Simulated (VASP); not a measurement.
Here is a VASP 6.6.1 calculation.

Contents of INCAR:

```
PREC = Accurate
ENCUT = 400
EDIFF = 1E-6
ISMEAR = 0
SIGMA = 0.04
LREAL = F
LASPH = T
NELM = 120
ALGO = Normal
ISIF = 2
LWAVE = F
LCHARG = F
LDIPOL = T
IDIPOL = 3
DIPOL = 0.5 0.5 0.653
GGA = CA
NBANDS = 20
GGA_COMPAT = F
NELMDL = -8
```

File KPOINTS:

```
regular mesh
0
Gamma
  12 12 1
```

POSCAR

```
WS2
1.0
    3.1258061386      0.0000000000      0.0000000000
   -1.5629030693      2.7070275233      0.0000000000
    0.0000000000      0.0000000000     24.8940815887
S W
2 1
Direct
    0.3333333333      0.6666666667      0.5897064251
    0.3333333333      0.6666666667      0.7165071433
    1.0000000000      0.0000000000      0.6539947712
```

Potentials or basis: VASP PAW LDA potentials, release 64 (S, W_sv).

Launch:

```sh
$ cat potpaw_LDA.64/S/POTCAR potpaw_LDA.64/W_sv/POTCAR > POTCAR
$ mpirun -np 1 vasp_std > vasp.out
```

What does it give for the band gap on the k mesh?

1.95 eV (least direct gap 2.04 eV).

What does it give for the largest force?

0.729 eV/Å.

Forces on the atoms (eV/Å):
```
S    0.000  0.000  0.673
S    0.000  0.000  0.056
W    0.000  0.000 -0.729
```

Caveat: spin-orbit coupling is left out, which moves the levels of the heavy elements.

Cost: the LDA single point behind this (3 atoms in its input) took 60 s of wall time on one MPI rank of Intel Xeon Platinum 8488C (Sapphire Rapids). The host was shared with other jobs, which can slow a run.
